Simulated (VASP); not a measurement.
A run of VASP 6.6.1:

INCAR

```
SYSTEM = Hf8O15
PREC = Accurate
ENCUT = 520
EDIFF = 1E-6
ISMEAR = -1
SIGMA = 0.01
LREAL = .False.
LASPH = .True.
NELM = 120
ALGO = Normal
ISIF = 2
LWAVE = .False.
LCHARG = .False.
GGA = PE
NELECT = 168.0
NBANDS = 102
GGA_COMPAT = .False.
```

KPOINTS

```
Automatic mesh
0
Gamma
  1 1 1
  0 0 0
```

The input POSCAR:

```
Hf8O15
1.0
    0.0000000000      5.0697034800      5.1017273300
    5.2943205200      0.0000000000      5.1017273300
    5.2943205200      5.0697034800      0.0000000000
Hf O
8 15
Direct
    0.2426083459      0.0092136227      0.0248627706
    0.7646169481      0.5103707042      0.5203009738
    0.2603171965      0.4754312203      1.0163036091
    0.7792166468      0.9770598171      0.4947097562
    0.2316970179      0.0144871046      0.5132970503
    0.7237237236      0.5294177127      0.0100996890
    0.2465793777      0.4972812481      0.4590340679
    0.7544301695      0.9931464403      0.9729805275
    0.0438226156      0.3358909367      0.0330621977
    0.5368358893      0.8183230639      0.5417504718
    0.9029343653      0.9643617513      0.1685742299
    0.1111457789      0.3886462564      0.3553624049
    0.6068858934      0.8832914193      0.8517943990
    0.3402818998      0.6496634053      0.1140377924
    0.8423656767      0.1550384371      0.6095493010
    0.1442114508      0.8423680011      0.4120409643
    0.6053929738      0.3762672236      0.8732781350
    0.3968484065      0.0964209064      0.1456759611
    0.9008047503      0.5885978629      0.6502437605
    0.2161919208      0.1640565165      0.7099520823
    0.7184156298      0.6534200855      0.2110959306
    0.0930153136      0.7763672301      0.8284986019
    0.5761051717      0.2957422105      0.3553452180
```

Potentials or basis: VASP PAW PBE potentials, release 64 (Hf_pv, O).

Command:

```sh
$ cat potpaw_PBE.64/Hf_pv/POTCAR potpaw_PBE.64/O/POTCAR > POTCAR
$ mpirun -np 1 vasp_gam > vasp.out
```

Hardware: 1 thread of AMD EPYC 9R45 (Zen 5), on a shared host.

Task: How long does it take, and how much memory?

Result: Wall time 62 s on 1 thread of AMD EPYC 9R45 (Zen 5), on a shared host, peak memory 0.35 GiB. Counts: scf iterations 17, k points 1.
